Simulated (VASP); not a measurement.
Write the native input for VASP 6.6.1 that does the following.

```
Task                   : relaxation of cell and atoms
Functional             : PBE
Potentials or basis    : VASP PAW PBE potentials, release 64 (Y_sv, V_sv, C, N)
Cutoff                 : 600 eV
k mesh                 : 4 × 4 × 4
Occupations            : gaussian, width 0.1 eV
Spin                   : collinear spin, ferromagnetic start
Starting moments       : [0.0, 2.0, 0.0, 0.0, 0.0, 0.0, 0.0, 0.0, 0.0, 0.0] μB
Dipole correction      : no
Further INCAR settings : ALGO = Normal; EDIFF = 1e-06; IBRION = 2; EDIFFG = -0.04; NSW = 90; ISIF = 3
```

The structure of YVC4N4 lies in POSCAR:

```
YVC4N4
1.0
    6.1164487500      0.0000000000      0.0000000000
    0.0000000000      6.1164487500      0.0000000000
    0.0000000000      0.0000000000      6.1164487500
Y V C N
1 1 4 4
Direct
    0.5000000000      0.5000000000      0.5000000000
    0.0000000000      0.0000000000      0.0000000000
    0.1809514800      0.1809514800      0.1809514800
    0.1809514800      0.8190485200      0.8190485200
    0.8190485200      0.1809514800      0.8190485200
    0.8190485200      0.8190485200      0.1809514800
    0.2913913500      0.2913913500      0.2913913500
    0.2913913500      0.7086086500      0.7086086500
    0.7086086500      0.2913913500      0.7086086500
    0.7086086500      0.7086086500      0.2913913500
```

The input as run:

INCAR

```
SYSTEM = YVC4N4
PREC = Accurate
ENCUT = 600
EDIFF = 1E-6
ISMEAR = 0
SIGMA = 0.1
LREAL = .FALSE.
LASPH = .TRUE.
NELM = 150
ALGO = Normal
ISIF = 3
LWAVE = .FALSE.
LCHARG = .FALSE.
ISPIN = 2
MAGMOM = 0 2 0 0 0 0 0 0 0 0
LORBIT = 11
LMAXMIX = 4
GGA = PE
IBRION = 2
NSW = 90
EDIFFG = -0.04
```

KPOINTS

```
Automatic mesh
0
G
  4 4 4
  0 0 0
```

Potentials or basis: VASP PAW PBE potentials, release 64 (Y_sv, V_sv, C, N).

Launch:

```console
$ cat potpaw_PBE.64/Y_sv/POTCAR potpaw_PBE.64/V_sv/POTCAR potpaw_PBE.64/C/POTCAR potpaw_PBE.64/N/POTCAR > POTCAR
$ mpirun -np 1 vasp_std > vasp.out
```

It gave:

| Item | Value |
| --- | --- |
| Relaxed volume | 24.41 Å³/atom |
| Relaxed cell | a = 6.250 Å, b = 6.250 Å, c = 6.250 Å, α = 90.00°, β = 90.00°, γ = 90.00° |
| Space group after relaxing (to 0.1 Å) | P-43m (No. 215) |
| Pressure after relaxing | 0.1 GPa |
| Largest force after relaxing | 0.022 eV/Å |
| Band gap on the k mesh | 0.23 eV |
| Net moment | 0.00 μB per cell |
| Valence electrons inside the program's atomic spheres | Y 9.68; V 11.73; C 2.56; N 3.89 |

Caveat: the moments typed at the start vanished in this run.

Wall time 53 min on 1 thread of Oxide Virtual Turin-like Processor (shared host), peak memory 0.54 GiB.
